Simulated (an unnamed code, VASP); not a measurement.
## Mo2H3: VASP beside the unnamed code

```xyz
5
Lattice="2.4208 1.3977 1.9681 -2.4208 1.3977 1.9681 0.0000 -2.7953 1.9681" Properties=species:S:1:pos:R:3 pbc="T T T"
H     0.6093   -1.0554    2.9521
H     0.6093    1.0554    2.9521
H    -1.2187    0.0000    2.9521
Mo    0.0000    0.0000    1.4557
Mo    0.0000    0.0000    4.4485
```

Change from the starting cell: species swapped into the Ni3Se2 type (R32, No. 155).

Alike in both runs: functional PBE; k mesh 12 × 12 × 12; occupations gaussian, width 0.1 eV; no spin polarisation.

The unnamed code relaxed the structure, and its values are those at the end. VASP's run is a single point on that final structure, the one shown.

|  | VASP | unnamed code |
| --- | --- | --- |
| version | VASP 6.6.1 | unnamed code |
| potentials or method | VASP PAW PBE potentials, release 64 (H, Mo_sv) | scalar-relativistic, plane waves, PAW |
| plane-wave cutoff (eV) | 520 | 420 |
| valence electrons in the cell | 31 | 31 |

```tsv
	VASP	unnamed code	unnamed code less VASP
gap on the k mesh at the Fermi level (eV)	none	none	-
pressure (GPa)	0.2	0.0	-0.18
```

A gap of «none» marks a metal or a gap that the smearing closes.

Time and hardware:

|  | VASP | unnamed code |
| --- | --- | --- |
| wall time | not given | 82 s |
| run on | 1 core | 1 thread |
| processor | AMD EPYC 9R45 (Zen 5) | Intel Xeon Platinum 8259CL (Skylake/Cascade Lake) |
| launch command | `mpirun -np 1 vasp_std > vasp.out` | `dft run input.yaml --threads 1 --pin off --max-ram 2560MiB --backend cpu --events-out ev --progress --plain --runs-dir out` |

Each run was timed once on a shared host, so it is rough. The unnamed code's time covers its whole relaxation, of 5 steps. The unnamed code was a development build.
